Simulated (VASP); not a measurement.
Set up this calculation in VASP 6.6.1, as the native input.

* Task: single point
* Functional: PBE
* Potentials or basis: VASP PAW PBE potentials, release 64 (Cr_pv, O)
* Cutoff: 600 eV
* k mesh: 24 × 24 × 24
* Occupations: fermi-dirac, width 0.0612256 eV
* Spin: no spin polarisation
* Dipole correction: no
* Further INCAR settings: ALGO = Normal; EDIFF = 1e-06; NBANDS = 53

The structure of Cr2O3 lies in POSCAR:

```
Cr2O3
1.0
    4.6479138636      0.0000000000      0.0000000000
    0.0000000000      4.6479138636      0.0000000000
    0.0000000000      0.0000000000      4.6479138636
Cr O
4 6
Direct
    0.2500000000      0.2500000000      0.2500000000
    0.7500000000      0.7500000000      0.2500000000
    0.7500000000      0.2500000000      0.7500000000
    0.2500000000      0.7500000000      0.7500000000
    0.5000000000      0.0000000000      0.0000000000
    0.0000000000      0.5000000000      0.0000000000
    0.0000000000      0.0000000000      0.5000000000
    0.5000000000      0.5000000000      0.0000000000
    0.5000000000      0.0000000000      0.5000000000
    0.0000000000      0.5000000000      0.5000000000
```

One way to write it, as run:

INCAR

```
  PREC = Accurate
  ENCUT = 600
  EDIFF = 1E-6
  ISMEAR = -1
  SIGMA = 0.06122561905347299
  LREAL = F
  LASPH = T
  NELM = 120
  ALGO = Normal
  ISIF = 2
  LWAVE = F
  LCHARG = F
  GGA = PE
  NBANDS = 53
  GGA_COMPAT = F
  KPAR = 4
```

KPOINTS

```
regular mesh
0
Gamma
  24 24 24
```

Potentials or basis: VASP PAW PBE potentials, release 64 (Cr_pv, O).

Command:

```bash
$ cat potpaw_PBE.64/Cr_pv/POTCAR potpaw_PBE.64/O/POTCAR > POTCAR
$ mpirun -np 4 vasp_std > vasp.out
```

Results of the run:

```
Pressure               : -8.0 GPa
Band gap on the k mesh : zero (bands 42 and 43 overlap by 0.17 eV)
```

Caveat: the cell stands under tension; the run has no spin polarisation; semilocal functionals often make such compounds metallic where correlation or magnetic order opens a gap, which also shifts bond lengths.

Wall time 13 min on 4 MPI ranks on Intel(R) Xeon(R) Platinum 8375C CPU @ 2.90GHz (Ice Lake) (shared host), peak memory 1.8 GiB a rank.
